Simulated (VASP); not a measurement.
# GeN in VASP: a series of runs, part 2 of 2

VASP 6.6.1. Earlier steps stand in the parts before.

## (3) Single point, PBE

This run uses another cell than the first one, of 15.17 Å³/atom.

Contents of INCAR:

```
  PREC = Accurate
  ENCUT = 600
  EDIFF = 1E-6
  ISMEAR = 0
  SIGMA = 0.1
  LREAL = False
  LASPH = True
  NELM = 120
  ALGO = Normal
  ISIF = 2
  LWAVE = False
  LCHARG = False
  GGA = PE
  NBANDS = 48
  GGA_COMPAT = False
```

Contents of KPOINTS:

```
regular mesh
0
Gamma
  6 6 1
```

Contents of POSCAR:

```
GeN
1.0
    3.0819098647      0.0000000000      0.0000000000
   -1.5409549324      2.6690122350      0.0000000000
    0.0000000000      0.0000000000     14.7583846081
Ge N
4 4
Direct
    0.3333333333      0.6666666667      0.3367655227
    0.3333333333      0.6666666667      0.1632344773
    0.6666666667      0.3333333333      0.8367655227
    0.6666666667      0.3333333333      0.6632344773
    0.6666666667      0.3333333333      0.3808065788
    0.6666666667      0.3333333333      0.1191934212
    0.3333333333      0.6666666667      0.8808065788
    0.3333333333      0.6666666667      0.6191934212
```

Potentials or basis: VASP PAW PBE potentials, release 64 (Ge_d, N).

Command:

```console
cat potpaw_PBE.64/Ge_d/POTCAR potpaw_PBE.64/N/POTCAR > POTCAR
mpirun -np 1 vasp_std > vasp.out
```

OUTCAR:

```text
PREC = Accurate
   ENCUT = 600
   EDIFF = 1E-6
   ISMEAR = 0
   LREAL = False
   LASPH = True
   NELM = 120
   ISIF = 2
   GGA = PE

 ion  position               nearest neighbor table
   1  0.333  0.667  0.337-   5 1.89   5 1.89   5 1.89   2 2.56
   2  0.333  0.667  0.163-   6 1.89   6 1.89   6 1.89   1 2.56
   3  0.667  0.333  0.837-   7 1.89   7 1.89   7 1.89   4 2.56
   4  0.667  0.333  0.663-   8 1.89   8 1.89   8 1.89   3 2.56
   5  0.667  0.333  0.381-   1 1.89   1 1.89   1 1.89
   6  0.667  0.333  0.119-   2 1.89   2 1.89   2 1.89
   7  0.333  0.667  0.881-   3 1.89   3 1.89   3 1.89
   8  0.333  0.667  0.619-   4 1.89   4 1.89   4 1.89

  LATTYP: Found a hexagonal cell.
 ALAT       =     3.0819098647
 C/A-ratio  =     4.7887139002

  Lattice vectors:

 A1 = (   3.0819098647,   0.0000000000,   0.0000000000)
 A2 = (  -1.5409549324,   2.6690122350,   0.0000000000)
 A3 = (   0.0000000000,   0.0000000000,  14.7583846081)

[... 172 lines left out ...]

 val. band max:        4.2646769622   @ k =   0.1667   0.0000   0.0000
 cond. band min:       5.1662004981   @ k =   0.0000   0.0000   0.0000
 fundamental gap:      0.9015235360
 Fermi energy:         4.7211034321

 k-point     1 :       0.0000    0.0000    0.0000
  band No.  band energies     occupation
      1     -20.6635      2.00000
      2     -20.6635      2.00000
      3     -20.6162      2.00000
      4     -20.6162      2.00000
      5     -20.6162      2.00000
      6     -20.6162      2.00000
[... 346 lines left out ...]
     47      11.9772      0.00000
     48      11.9773      0.00000

------------------------ aborting loop because EDIFF is reached ----------------------------------------

  FORCE on cell =-STRESS in cart. coord.  units (eV):
  Direction    XX          YY          ZZ          XY          YZ          ZX
  --------------------------------------------------------------------------------------
  -------------------------------------------------------------------------------------
  Total       -0.3153410     -0.3153410     -0.1617664      0.0000000      0.0000000      0.0000000
  in kB       -4.1618049     -4.1618049     -2.1349588      0.0000000      0.0000000      0.0000000
  external PRESSURE =      -3.4861895 kB  Pullay stress =       0.0000000 kB

 VOLUME and BASIS-vectors are now :
 -----------------------------------------------------------------------------
  energy-cutoff  :      600.00
  volume of cell :      121.40
      direct lattice vectors                 reciprocal lattice vectors
     3.081909865  0.000000000  0.000000000     0.324474123  0.187335222  0.000000000
    -1.540954932  2.669012235  0.000000000     0.000000000  0.374670444  0.000000000
     0.000000000  0.000000000 14.758384608     0.000000000  0.000000000  0.067758093

 POSITION                                       TOTAL-FORCE (eV/Angst)
 -----------------------------------------------------------------------------------
     -0.00000      1.77934      4.97012        -0.000000      0.000000      0.026670
     -0.00000      1.77934      2.40908        -0.000000      0.000000     -0.026670
      1.54095      0.88967     12.34931         0.000000     -0.000000      0.026670
      1.54095      0.88967      9.78827         0.000000     -0.000000     -0.026670
      1.54095      0.88967      5.62009         0.000000      0.000000     -0.031797
      1.54095      0.88967      1.75910        -0.000000      0.000000      0.031797
     -0.00000      1.77934     12.99928         0.000000     -0.000000     -0.031797
     -0.00000      1.77934      9.13829         0.000000     -0.000000      0.031797
 -----------------------------------------------------------------------------------
    total drift:                               -0.000000     -0.000000     -0.000000

  FREE ENERGIE OF THE ION-ELECTRON SYSTEM (eV)
  ---------------------------------------------------
  free  energy   TOTEN  =       -50.2551175231 eV

  energy  without entropy=      -50.2551175231  energy(sigma->0) =      -50.25511752
```

Run time: 2.2 min. Hardware: 1 thread of Intel Xeon 8481C, shared host; peak memory 0.29 GiB.

What came out:

| Quantity | Value |
| --- | --- |
| Free energy | -50.2551 eV |
| Pressure | -0.3 GPa |
| Largest force | 0.032 eV/Å |
| Band gap on the k mesh | 0.90 eV (least direct gap 1.19 eV) |

Forces on the atoms (eV/Å):
```
Ge   0.000  0.000  0.027
Ge   0.000  0.000 -0.027
Ge   0.000  0.000  0.027
Ge   0.000  0.000 -0.027
N    0.000  0.000 -0.032
N    0.000  0.000  0.032
N    0.000  0.000 -0.032
N    0.000  0.000  0.032
```

Levels at points of the mesh, in eV from the valence-band top:
```tsv
k point	band 35	band 36	band 37	band 38	band 39	band 40	band 41	band 42
(0.00, 0.00, 0.00)	-2.33	-2.33	-1.07	-0.29	0.90	1.32	3.49	3.56
(0.50, 0.00, 0.00)	-2.26	-2.09	-1.98	-1.82	1.45	1.65	2.87	2.98
```

Caveat: the k points lie up to 0.43 Å⁻¹ apart.

## (4) Single point, PBE

This run uses another cell than the first one, of 11.45 Å³/atom.

Contents of INCAR:

```
  PREC = Accurate
  ENCUT = 600
  EDIFF = 1E-6
  ISMEAR = 0
  SIGMA = 0.2
  LREAL = False
  LASPH = True
  NELM = 120
  ALGO = Normal
  ISIF = 2
  LWAVE = False
  LCHARG = True
  GGA = PE
  LELF = True
  LVHAR = True
  NBANDS = 48
  GGA_COMPAT = False
```

Contents of KPOINTS:

```
Automatic mesh
0
Gamma
  4 4 2
```

Contents of POSCAR:

```
GeN
1.0
    3.1696045054      0.0000000022      0.0000000000
   -1.5848022546      2.7449580205      0.0000000000
    0.0000000000      0.0000000000     10.5300279387
Ge N
4 4
Direct
    0.3333333333      0.6666666667      0.6206876227
    0.6666666667      0.3333333333      0.1206876227
    0.3333333333      0.6666666667      0.8793123773
    0.6666666667      0.3333333333      0.3793123773
    0.3333333333      0.6666666667      0.2500000000
    0.6666666667      0.3333333333      0.7500000000
    0.0000000000      0.0000000000      0.0000000000
    0.0000000000      0.0000000000      0.5000000000
```

Potentials or basis: VASP PAW PBE potentials, release 64 (Ge_d, N).

Command:

```console
cat potpaw_PBE.64/Ge_d/POTCAR potpaw_PBE.64/N/POTCAR > POTCAR
mpirun -np 1 vasp_std > vasp.out
```

OUTCAR:

```text
PREC = Accurate
   ENCUT = 600
   EDIFF = 1E-6
   ISMEAR = 0
   LREAL = False
   LASPH = True
   NELM = 120
   ISIF = 2
   GGA = PE

 ion  position               nearest neighbor table
   1  0.333  0.667  0.621-   8 2.23   8 2.23   8 2.23   6 2.28   6 2.28   6 2.28   3 2.72
   2  0.667  0.333  0.121-   7 2.23   7 2.23   7 2.23   5 2.28   5 2.28   5 2.28   4 2.72
   3  0.333  0.667  0.879-   7 2.23   7 2.23   7 2.23   6 2.28   6 2.28   6 2.28   1 2.72
   4  0.667  0.333  0.379-   8 2.23   8 2.23   8 2.23   5 2.28   5 2.28   5 2.28   2 2.72
   5  0.333  0.667  0.250-   2 2.28   4 2.28   2 2.28   4 2.28   2 2.28   4 2.28
   6  0.667  0.333  0.750-   1 2.28   3 2.28   1 2.28   3 2.28   1 2.28   3 2.28
   7  0.000  0.000  0.000-   2 2.23   3 2.23   3 2.23   2 2.23   2 2.23   3 2.23
   8  0.000  0.000  0.500-   1 2.23   4 2.23   1 2.23   4 2.23   4 2.23   1 2.23

  LATTYP: Found a hexagonal cell.
 ALAT       =     3.1696045054
 C/A-ratio  =     3.3221898571

  Lattice vectors:

 A1 = (   3.1696045054,   0.0000000022,   0.0000000000)
 A2 = (  -1.5848022546,   2.7449580205,   0.0000000000)
 A3 = (   0.0000000000,   0.0000000000,  10.5300279387)
[... 178 lines left out ...]
 Fermi energy:         8.2076489787

 k-point     1 :       0.0000    0.0000    0.0000
  band No.  band energies     occupation
      1     -17.0685      2.00000
      2     -17.0675      2.00000
      3     -17.0056      2.00000
      4     -17.0056      2.00000
      5     -17.0007      2.00000
      6     -17.0007      2.00000
[... 397 lines left out ...]
     47      14.2244      0.00000
     48      14.2244      0.00000

------------------------ aborting loop because EDIFF is reached ----------------------------------------

  FORCE on cell =-STRESS in cart. coord.  units (eV):
  Direction    XX          YY          ZZ          XY          YZ          ZX
  --------------------------------------------------------------------------------------
  -------------------------------------------------------------------------------------
  Total        0.0107720      0.0107720      0.1250801      0.0000000      0.0000000      0.0000000
  in kB        0.1883815      0.1883815      2.1874018      0.0000000      0.0000000      0.0000000
  external PRESSURE =       0.8547216 kB  Pullay stress =       0.0000000 kB

 VOLUME and BASIS-vectors are now :
 -----------------------------------------------------------------------------
  energy-cutoff  :      600.00
  volume of cell :       91.62
      direct lattice vectors                 reciprocal lattice vectors
     3.169604505  0.000000002  0.000000000     0.315496775  0.182152148  0.000000000
    -1.584802255  2.744958020  0.000000000    -0.000000000  0.364304296  0.000000000
     0.000000000  0.000000000 10.530027939     0.000000000  0.000000000  0.094966510

 POSITION                                       TOTAL-FORCE (eV/Angst)
 -----------------------------------------------------------------------------------
     -0.00000      1.82997      6.53586        -0.000000     -0.000000      0.000069
      1.58480      0.91499      1.27084         0.000000     -0.000000      0.000069
     -0.00000      1.82997      9.25918        -0.000000     -0.000000     -0.000069
      1.58480      0.91499      3.99417         0.000000      0.000000     -0.000069
     -0.00000      1.82997      2.63251         0.000000      0.000000      0.000000
      1.58480      0.91499      7.89752         0.000000      0.000000      0.000000
      0.00000      0.00000      0.00000        -0.000000      0.000000      0.000000
      0.00000      0.00000      5.26501         0.000000      0.000000      0.000000
 -----------------------------------------------------------------------------------
    total drift:                                0.000000     -0.000000      0.000000

  FREE ENERGIE OF THE ION-ELECTRON SYSTEM (eV)
  ---------------------------------------------------
  free  energy   TOTEN  =       -45.7314065655 eV

  energy  without entropy=      -45.6996192428  energy(sigma->0) =      -45.71551290
```

It used 71 s of CPU time on 1 thread of Intel Xeon 8481C, with other jobs on the host.

Results:

```
Free energy            : -45.7314 eV
Pressure               : 0.1 GPa
Band gap on the k mesh : 0.25 eV (least direct gap 0.29 eV)
```

Caveat: the k points lie up to 0.57 Å⁻¹ apart. A k mesh can miss the band edges.

## (5) The runs side by side

| cell | k mesh | smearing | gap on the mesh (eV) | pressure (GPa) | largest force (eV/Å) |
| --- | --- | --- | --- | --- | --- |
| a = 5.581, b = 3.025, c = 5.219 Å, 8 atoms, atomic positions A | 3 × 5 × 3 | gaussian 0.2 eV | none | 0.2 | 0.01 |
| a = 3.082, b = 3.082, c = 14.758 Å, angles 90.0, 90.0, 120.0°, 8 atoms, atomic positions B | 6 × 6 × 1 | gaussian 0.1 eV | 0.90 | -0.3 | 0.03 |
| a = 3.170, b = 3.170, c = 10.530 Å, angles 90.0, 90.0, 120.0°, 8 atoms, atomic positions C | 4 × 4 × 2 | gaussian 0.2 eV | 0.25 | 0.1 | - |

Alike in all rows: task single point; level PBE; potentials or basis VASP PAW PBE potentials, release 64 (Ge_d, N); no spin polarisation; cutoff (eV) 600.

Caveats: all runs use coarse meshes.

Absolute energies hang on the potentials; compare differences alone.

The gap in the log of VASP goes by the Fermi energy; the results here count the filled bands.